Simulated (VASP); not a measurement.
Write the native input for VASP 6.6.1 that does the following.

- Task: single point
- Functional: PBE
- Potentials or basis: VASP PAW PBE potentials, release 64 (Nb_sv, Te)
- Cutoff: 520 eV
- k mesh: 6 × 6 × 5
- Occupations: fermi-dirac, width 0.05 eV
- Spin: no spin polarisation
- Dipole correction: no
- Further INCAR settings: ALGO = Normal; EDIFF = 1e-07; NBANDS = 16

The structure of NbTe lies in POSCAR:

```
NbTe
1.0
    3.7029700000      0.0000000000      0.0000000000
   -1.8514900000      3.2068700000      0.0000000000
    0.0000000000      0.0000000000      3.6942100000
Nb Te
1 1
Direct
    0.0207000000      0.0233400000      0.5054400000
    0.7010636628      0.3329773222      0.9915500000
```

The input as run:

INCAR

```
  PREC = Accurate
  ENCUT = 520
  EDIFF = 1E-7
  ISMEAR = -1
  SIGMA = 0.05
  LREAL = False
  LASPH = True
  NELM = 80
  ALGO = Normal
  ISIF = 2
  LWAVE = False
  LCHARG = True
  GGA = PE
  LELF = True
  LVHAR = True
  NBANDS = 16
```

KPOINTS

```
Automatic mesh
0
Gamma
  6 6 5
```

Potentials or basis: VASP PAW PBE potentials, release 64 (Nb_sv, Te).

Launch:

```console
$ cat potpaw_PBE.64/Nb_sv/POTCAR potpaw_PBE.64/Te/POTCAR > POTCAR
$ mpirun -np 1 vasp_std > vasp.out
```

It gave:

The pressure is 0.1 GPa and the largest force is 1.343 eV/Å.

Caveat: forces of over 1 eV/Å act on the atoms, so gaps and moduli don't describe the material at rest.

Wall time 2.1 min on 1 thread of AMD EPYC 7R13 (shared host), peak memory 0.18 GiB.
